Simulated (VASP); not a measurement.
Runs of VASP 6.6.1 on AsS5. The structure is that of space group F-43m (No. 216), or close to it. The cells are those of the table. 

| task | cell | k mesh | gap on the mesh (eV) | pressure (GPa) | relaxed volume (Å³/atom) | largest force (eV/Å) |
| --- | --- | --- | --- | --- | --- | --- |
| relaxation of cell and atoms | relaxed from a = 5.279 Å, angles 60.0°, 6 atoms | 10 × 10 × 10 | none | 0.0 | 17.31 | - |
| single point | a = 5.740 Å, angles 60.0°, 6 atoms | 4 × 4 × 4 | none | -10.4 | - | (a) |
| relaxation of cell and atoms | relaxed from a = 5.347 Å, angles 60.0°, 6 atoms | 8 × 8 × 8 | none | 0.0 | 17.34 | - |
| relaxation of cell and atoms | relaxed from a = 5.740 Å, angles 60.0°, 6 atoms | 4 × 4 × 4 | none | -0.1 | 18.06 | 0.02 |
| single point | a = 5.279 Å, angles 60.0°, 6 atoms | 8 × 8 × 8 | none | -0.2 | - | (b) |

Alike in all rows: level PBE; potentials or basis VASP PAW PBE potentials, release 64 (As, S); no spin polarisation; cutoff (eV) 500; smearing gaussian 0.1 eV.

Q: Estimate the missing entries.

A: (a) 0.23; (b) 0.05.

Caveats: the volume moved by over 15 % at a fixed basis, so the end points are rough (some runs).

A k mesh can miss the band edges, and the runs leave out spin-orbit coupling on As.

A gap of «none» marks levels without a gap at the run's occupations.

Wall-clock times with 6 atoms in the input: PBE single point (2 runs), 38 to 78 s each; PBE cell relaxation (3 runs), 3.3 to 5.8 min each. They ran on one MPI rank of Intel Xeon 6975P-C. Launch command: `mpirun -np 1 vasp_std > vasp.out`. The times give a sense of scale, and aren't a controlled comparison. The hosts were shared, so the times are rough.
